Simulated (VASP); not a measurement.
# Sc (a cell with a defect) in VASP: single point with PBE

Aim: the single point of Sc (a cell with a defect) with PBE.

All numbers are computed with VASP 6.6.1; they aren't measurements. Logs are shortened: lines on timing, memory, paths and dates and some standing lists are left out, and cuts for length are marked.

## Step 1: The cell of the first run

The cell holds a defect, 15 atoms: a = 6.683 Å, b = 6.683 Å, c = 10.695 Å, α = 90.00°, β = 90.00°, γ = 120.00°.

## Step 2: Single point, PBE

INCAR reads:

```
  PREC = Accurate
  ENCUT = 520
  EDIFF = 1E-6
  ISMEAR = -1
  SIGMA = 0.1
  LREAL = Auto
  LASPH = True
  NELM = 60
  ALGO = Normal
  ISIF = 2
  LWAVE = False
  LCHARG = False
  GGA = PE
  NBANDS = 96
```

KPOINTS reads:

```
regular mesh
0
Gamma
  3 3 2
```

POSCAR reads:

```
Sc
1.0
    6.6828700000      0.0000005800      0.0000000000
   -3.3414355000      5.7875357100      0.0000000000
    0.0000000000      0.0000000000     10.6954300000
Sc
15
Direct
    0.1544251203      0.3146878053      0.1307544437
    0.1544232660      0.3146846951      0.6181844956
    0.3337967396      0.1570379609      0.8744703112
    0.1810383677      0.8194202390      0.1131725419
    0.3586628046      0.6417193739      0.3744709656
    0.1810390509      0.8194159194      0.6357714463
    0.3440520105      0.6563864122      0.8744706851
    0.6632437567      0.3371999264      0.1112785554
    0.7815948513      0.2187705805      0.3744698437
    0.6632420413      0.3371988897      0.6376593554
    0.8337257817      0.1666990175      0.8744706851
    0.6857626854      0.8460106076      0.1307679074
    1.0574609436      0.9431189128      0.3744741446
    0.6857651846      0.8460144088      0.6181706579
    0.8434183589      0.6666440959      0.8744703112
```

Potentials or basis: VASP PAW PBE potentials, release 64 (Sc_sv).

Command:

```
> cat potpaw_PBE.64/Sc_sv/POTCAR > POTCAR
> mpirun -np 1 vasp_std > vasp.out
```

OUTCAR:

```text
PREC = Accurate
   ENCUT = 520
   EDIFF = 1E-6
   ISMEAR = -1
   LREAL = Auto
   LASPH = True
   NELM = 60
   ISIF = 2
   GGA = PE

 ion  position               nearest neighbor table
   1  0.154  0.315  0.131-  12 3.13   5 3.23   4 3.29  11 3.31   8 3.33   3 3.37   8 3.37   7 3.38
                             4 3.41
   2  0.154  0.315  0.618-  14 3.13   5 3.23   6 3.29  11 3.31  10 3.33   3 3.37  10 3.37   7 3.38
                             6 3.41
   3  0.334  0.157  0.874-   8 3.17  10 3.17   6 3.22   4 3.22  15 3.28   7 3.30  11 3.31   1 3.37
                             2 3.37  11 3.37   7 3.38  15 3.41
   4  0.181  0.819  0.113-  13 3.14   7 3.17   3 3.22  15 3.22   1 3.29  12 3.29   8 3.35   8 3.35
                            12 3.41   1 3.41
   5  0.359  0.642  0.374-   2 3.23   1 3.23  14 3.23  12 3.23
   6  0.181  0.819  0.636-  13 3.14   7 3.17  15 3.22   3 3.22   2 3.29  14 3.29  10 3.35  10 3.35
                            14 3.41   2 3.41
   7  0.344  0.656  0.874-   6 3.17   4 3.17   3 3.30  15 3.30  11 3.34  11 3.34  15 3.38   3 3.38
                             1 3.38   2 3.38  12 3.38  14 3.38
   8  0.663  0.337  0.111-   9 3.13  15 3.17   3 3.17  11 3.21  12 3.33   1 3.33   4 3.35   4 3.35
                             1 3.37  12 3.37
   9  0.782  0.219  0.374-  10 3.13   8 3.13  13 3.19
  10  0.663  0.337  0.638-   9 3.13   3 3.17  15 3.17  11 3.21  14 3.33   2 3.33   6 3.35   6 3.35
                             2 3.37  14 3.37
  11  0.834  0.167  0.874-   8 3.21  10 3.21   3 3.31  15 3.31   1 3.31   2 3.31  12 3.31  14 3.31
                             7 3.34   7 3.34   3 3.37  15 3.37
  12  0.686  0.846  0.131-   1 3.13   5 3.23   4 3.29  11 3.31   8 3.33  15 3.37   8 3.37   7 3.38
                             4 3.41
  13  0.057  0.943  0.374-   6 3.14   4 3.14   9 3.19
  14  0.686  0.846  0.618-   2 3.13   5 3.23   6 3.29  11 3.31  10 3.33  15 3.37  10 3.37   7 3.38
                             6 3.41
  15  0.843  0.667  0.874-   8 3.17  10 3.17   6 3.22   4 3.22   3 3.28   7 3.30  11 3.31  12 3.37
                            14 3.37  11 3.37   7 3.38   3 3.41

  LATTYP: Found a hexagonal cell.
 ALAT       =     6.6828700000
 C/A-ratio  =     1.6004246678

  Lattice vectors:

 A1 = (   6.6828700000,   0.0000005800,   0.0000000000)
 A2 = (  -3.3414355000,   5.7875357100,   0.0000000000)
 A3 = (   0.0000000000,   0.0000000000,  10.6954300000)

Analysis of symmetry for initial positions (statically):
=====================================================================
 Subroutine PRICEL returns:
 Original cell was already a primitive cell.

 Routine SETGRP: Setting up the symmetry group for a
 hexagonal supercell.

 Subroutine GETGRP returns: Found  2 space group operations
 (whereof  1 operations were pure point group operations)
 out of a pool of 24 trial point group operations.

The static configuration has the point symmetry C_1 .
 The point group associated with its full space group is C_1h.

Analysis of symmetry for dynamics (positions and initial velocities):
=====================================================================
 Subroutine PRICEL returns:
 Original cell was already a primitive cell.

 Routine SETGRP: Setting up the symmetry group for a
 hexagonal supercell.

 Subroutine GETGRP returns: Found  2 space group operations
 (whereof  1 operations were pure point group operations)
 out of a pool of 24 trial point group operations.

The dynamic configuration has the point symmetry C_1 .
 The point group associated with its full space group is C_1h.

 Subroutine INISYM returns: Found  2 space group operations
 (whereof  1 operations are pure point group operations),
 and found     1 'primitive' translations

----------------------------------------------------------------------------------------

                                     Primitive cell

  volume of cell :     413.6709

  direct lattice vectors                    reciprocal lattice vectors
     6.682870000  0.000000580  0.000000000     0.149636301  0.086392564  0.000000000
    -3.341435500  5.787535710  0.000000000    -0.000000015  0.172785102  0.000000000
     0.000000000  0.000000000 10.695430000     0.000000000  0.000000000  0.093497877

  length of vectors
     6.682870000  6.682870700 10.695430000     0.172785120  0.172785102  0.093497877

  position of ions in fractional coordinates (direct lattice)
     0.154425120  0.314687805  0.130754444
     0.154423266  0.314684695  0.618184496
     0.333796740  0.157037961  0.874470311
     0.181038368  0.819420239  0.113172542
     0.358662805  0.641719374  0.374470966
[... 52 lines left out ...]

 Found     10 irreducible k-points:

 Following reciprocal coordinates:
            Coordinates               Weight
  0.000000  0.000000  0.000000      1.000000
  0.333333  0.000000  0.000000      2.000000
  0.000000  0.333333  0.000000      2.000000
 -0.333333  0.333333  0.000000      2.000000
  0.333333  0.333333  0.000000      2.000000
  0.000000  0.000000  0.500000      1.000000
  0.333333  0.000000  0.500000      2.000000
  0.000000  0.333333  0.500000      2.000000
 -0.333333  0.333333  0.500000      2.000000
  0.333333  0.333333  0.500000      2.000000
   k-points           NKPTS =     10   k-points in BZ     NKDIM =     10   number of bands    NBANDS=     96
   number of dos      NEDOS =    301   number of ions     NIONS =     15
   total plane-waves  NPLWV = 200000
   dimension x,y,z NGX =    50 NGY =   50 NGZ =   80
   dimension x,y,z NGXF=   100 NGYF=  100 NGZF=  160
   ions per type =              15
   NGX,Y,Z   is equivalent  to a cutoff of  12.44, 12.44, 12.43 a.u.
   NGXF,Y,Z  is equivalent  to a cutoff of  24.88, 24.88, 24.87 a.u.
 SYSTEM =  unknown system
   PREC   = accura    normal or accurate (medium, high low for compatibility)
   ISTART =      0    job   : 0-new  1-cont  2-samecut
   ICHARG =      2    charge: 1-file 2-atom 10-const
   ISPIN  =      1    spin polarized calculation?
   LNONCOLLINEAR =      F non collinear calculations
   LSORBIT =      F    spin-orbit coupling
   LASPH  =      T    aspherical Exc in radial PAW
   ENCUT  =  520.0 eV  38.22 Ry    6.18 a.u.  12.43 12.43 19.89*2*pi/ulx,y,z
   NELM   =     60;   NELMIN=  2; NELMDL= -5     # of ELM steps
   EDIFF  = 0.1E-05   stopping-criterion for ELM
   LREAL  =      T    real-space projection
   EDIFFG = 0.1E-04   stopping-criterion for IOM
   NSW    =      0    number of steps for IOM
   IBRION =     -1    ionic relax: 0-MD 1-quasi-New 2-CG
   NFREE  =      0    steps in history (QN), initial steepest desc. (CG)
   ISIF   =      2    stress and relaxation
   ISYM   =      2    0-nonsym 1-usesym 2-fastsym
   POTIM  = 0.5000    time-step for ionic-motion
   TEBEG  =    0.0;   TEEND  =   0.0 temperature during run
   PSTRESS=    0.0 pullay stress
   NELECT =     165.0000    total number of electrons
   NUPDOWN=      -1.0000    fix difference up-down
   EMIN   =  10.00;   EMAX   =-10.00  energy-range for DOS
   EFERMI =   0.00;   METHOD = LEGACY
   ISMEAR =    -1;   SIGMA  =   0.10  broadening in eV -4-tet -1-fermi 0-gaus
   EFERMI_NEDOS =   21; number of points for ismear=-14 and -15
   IALGO  =     38    algorithm
   IMIX   =      4    mixing-type and parameters
     AMIX     =   0.40;   BMIX     =  1.00
     AMIX_MAG =   1.60;   BMIX_MAG =  1.00
  volume/ion in A,a.u.               =      27.58       186.11
  Fermi-wavevector in a.u.,A,eV,Ry     =   1.205085  2.277281 19.758800  1.452231
  Thomas-Fermi vector in A             =   2.340792
   LORBIT       =      0    0 simple, 1 ext, 2 COOP (PROOUT), +10 PAW based schemes
   GGA     = PE    functional components
   LHFCALC =     F    Hartree Fock is set to
   AEXX    =    0.0000 exact exchange contribution
   IVDW    =     0    specifies the selected vdW correction
   LEPSILON=     F    determine dielectric tensor
   LRPA    =     F    only Hartree local field effects (RPA)
 non-spin polarized calculation
  energy-cutoff  :      520.00
  volume of cell :      413.67
 maximum number of plane-waves:     11211
 NGX is ok and might be reduce to    50

 number of electron     165.0000040 magnetization

 Free energy of the ion-electron system (eV)
  ---------------------------------------------------
  ext. energy  EPLUGINS =         0.00000000
  ---------------------------------------------------
  free energy    TOTEN  =       -91.83810905 eV

  energy without entropy =      -90.86786330  energy(sigma->0) =      -91.35298618

 E-fermi :   3.0301     XC(G=0):  -9.3943

 val. band max:        3.0223608864   @ k =   0.0000   0.3333   0.5000
 cond. band min:       3.0301715600   @ k =   0.3333   0.3333   0.0000
 fundamental gap:      0.0078106736
 Fermi energy:         3.0300530353

 k-point     1 :       0.0000    0.0000    0.0000
  band No.  band energies     occupation
      1     -46.8978      2.00000
      2     -46.8887      2.00000
      3     -46.8249      2.00000
      4     -46.6156      2.00000
      5     -46.6147      2.00000
      6     -46.5505      2.00000
[... 959 lines left out ...]
     93       3.6387      0.00453
     94       3.7749      0.00116
 [bands above 94 left out]

------------------------ aborting loop because EDIFF is reached ----------------------------------------

  FORCE on cell =-STRESS in cart. coord.  units (eV):
  Direction    XX          YY          ZZ          XY          YZ          ZX
  --------------------------------------------------------------------------------------
  -------------------------------------------------------------------------------------
  Total       -9.2239716     -9.4817776     -6.5949111     -0.2266775      0.0000000      0.0000000
  in kB      -35.7251099    -36.7236110    -25.5425681     -0.8779383      0.0000000      0.0000000
  external PRESSURE =     -32.6637630 kB  Pullay stress =       0.0000000 kB

 VOLUME and BASIS-vectors are now :
 -----------------------------------------------------------------------------
  energy-cutoff  :      520.00
  volume of cell :      413.67
      direct lattice vectors                 reciprocal lattice vectors
     6.682870000  0.000000580  0.000000000     0.149636301  0.086392564  0.000000000
    -3.341435500  5.787535710  0.000000000    -0.000000015  0.172785102  0.000000000
     0.000000000  0.000000000 10.695430000     0.000000000  0.000000000  0.093497877

 POSITION                                       TOTAL-FORCE (eV/Angst)
 -----------------------------------------------------------------------------------
     -0.01951      1.82127      1.39847         0.001204      0.002945      0.005765
     -0.01951      1.82125      6.61175         0.001204      0.002945     -0.005765
      1.70599      0.90886      9.35284         0.001274      0.001294      0.000000
     -1.52818      4.74242      1.21043         0.001968     -0.000945      0.002785
      0.25263      3.71397      4.00513        -0.006046      0.003814      0.000000
     -1.52817      4.74240      6.79985         0.001968     -0.000945     -0.002785
      0.10598      3.79886      9.35284        -0.003574      0.002457      0.000000
      3.30564      1.95156      1.19017        -0.006821      0.003588     -0.001460
      4.49229      1.26614      4.00512         0.007578     -0.003924      0.000000
      3.30563      1.95155      6.82004        -0.006821      0.003588      0.001460
      5.01467      0.96478      9.35284         0.004523     -0.002726      0.000000
      1.75597      4.89632      1.39862        -0.002086     -0.002716      0.005560
     -2.76737      5.45833      4.00516         0.008378     -0.004989      0.000000
      1.75598      4.89634      6.61160        -0.002086     -0.002716     -0.005560
      3.40891      3.85823      9.35284        -0.000663     -0.001668      0.000000
 -----------------------------------------------------------------------------------
    total drift:                                0.000663     -0.001421      0.052237

  FREE ENERGIE OF THE ION-ELECTRON SYSTEM (eV)
  ---------------------------------------------------
  free  energy   TOTEN  =       -91.8381090500 eV

  energy  without entropy=      -90.8678633037  energy(sigma->0) =      -91.35298618
```

Run time: 19 min. Hardware: 1 thread of Intel Xeon 8259CL, shared host; peak memory 0.61 GiB.

What came out:

* Free energy: -91.8381 eV
* Pressure: -3.3 GPa
* Largest force: 0.010 eV/Å
* Band gap on the k mesh: zero (an odd number of electrons rules out a gap without spin polarisation)

Forces on the atoms (eV/Å):
```
Sc   0.001  0.003  0.006
Sc   0.001  0.003 -0.006
Sc   0.001  0.001  0.000
Sc   0.002 -0.001  0.003
Sc  -0.006  0.004  0.000
Sc   0.002 -0.001 -0.003
Sc  -0.004  0.002  0.000
Sc  -0.007  0.004 -0.001
Sc   0.008 -0.004  0.000
Sc  -0.007  0.004  0.001
Sc   0.005 -0.003  0.000
Sc  -0.002 -0.003  0.006
Sc   0.008 -0.005  0.000
Sc  -0.002 -0.003 -0.006
Sc  -0.001 -0.002  0.000
```

Caveat: the k points lie up to 0.36 Å⁻¹ apart, too coarse for converged energies and pressures of a metal.
